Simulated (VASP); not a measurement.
Crystal: CdSe.

```
CELL_PARAMETERS angstrom
4.34024 0.00000 0.00000
-2.17012 3.75876 0.00000
0.00000 0.00000 7.07784
ATOMIC_POSITIONS crystal
Cd 0.67392 0.32578 0.49868
Cd 0.32578 0.67392 0.99868
Se 0.66196 0.33833 0.87718
Se 0.33833 0.66196 0.37718
```

Base run:

- Program: VASP 6.6.1
- Functional: r2SCAN
- Potentials or basis: VASP PAW PBE potentials, release 64 (Cd, Se)
- Cutoff: 550 eV
- k mesh: 7 × 7 × 4
- Occupations: fermi-dirac, width 0.01 eV
- Spin: no spin polarisation

Its results: band gap on the k mesh 1.09 eV; pressure 0.2 GPa; largest force 0.120 eV/Å.

The run is repeated on the same cell with these changes: functional from r2SCAN to LDA; potentials or basis from VASP PAW PBE potentials, release 64 (Cd, Se) to VASP PAW LDA potentials, release 64 (Cd, Se); cutoff from 550 eV to 500 eV. What comes out?

Band gap on the k mesh 0.36 eV; pressure -2.7 GPa; largest force 0.114 eV/Å.

Caveats: the PAW data sets were made with another functional, which shifts forces and pressure a little (at least some runs); semilocal functionals underestimate gaps, and a narrow one can read as zero (at least some runs).

Wall-clock times with 4 atoms in the input: LDA single point, 1.9 min; r2SCAN single point, 9.7 min. They ran on one MPI rank of Intel Xeon 8259CL. Launch command: `mpirun -np 1 vasp_std > vasp.out`. This isn't a like-for-like benchmark. The hosts were shared, so the times are rough.
